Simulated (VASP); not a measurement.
Input of a VASP 6.6.1 run:

File INCAR:

```
SYSTEM = SiS4
PREC     = Accurate       ! precision mode
ENCUT    = 500            ! plane-wave cutoff, eV
EDIFF    = 1E-7           ! SCF threshold, eV
ISMEAR   = 0              ! smearing method
SIGMA    = 0.1            ! smearing width, eV
LREAL    = .False.        ! projectors in reciprocal space
LASPH    = .True.         ! aspherical terms in the spheres
NELM     = 120            ! most SCF steps
ALGO     = Normal         ! electronic algorithm
ISIF     = 3              ! what is computed and relaxed
LWAVE    = .False.        ! write WAVECAR
LCHARG   = .False.        ! write CHGCAR
GGA      = PE             ! functional
IBRION   = 2              ! ionic algorithm
NSW      = 90             ! ionic steps
EDIFFG   = -0.04          ! ionic threshold
GGA_COMPAT= .False.      
NELMIN   = 4
```

The input KPOINTS:

```
Automatic mesh
0
Gamma
  4 4 4
  0 0 0
```

Contents of POSCAR:

```
SiS4
1.0
    4.9675722800      0.0000000000      0.0000000000
    0.0000000000      4.9675722800      0.0000000000
    0.0000000000      0.0000000000      4.9675722800
Si S
1 4
Direct
    0.5000000000      0.5000000000      0.5000000000
    0.0000000000      0.5000000000      0.5000000000
    0.5000000000      0.0000000000      0.5000000000
    0.5000000000      0.5000000000      0.0000000000
    0.0000000000      0.0000000000      0.0000000000
```

Potentials or basis: VASP PAW PBE potentials, release 64 (Si, S).

Command:

```console
$ cat potpaw_PBE.64/Si/POTCAR potpaw_PBE.64/S/POTCAR > POTCAR
$ mpirun -np 1 vasp_std > vasp.out
```

(1) Estimate the space group after relaxing (to 0.1 Å).

(2) Estimate the relaxed volume.

(3) Estimate the band gap on the k mesh.

## Answers

(1) Pm-3m (No. 221).

(2) 18.16 Å³/atom.

(3) zero (bands 14 and 15 overlap by 0.92 eV).

Caveat: the volume moved by over 15 % at a fixed basis, so the end points are rough.

Run time: the PBE cell relaxation behind this (5 atoms in its input) took 58 s of wall time on one MPI rank of Intel Xeon 8259CL. The host was shared with other jobs, which can slow a run.
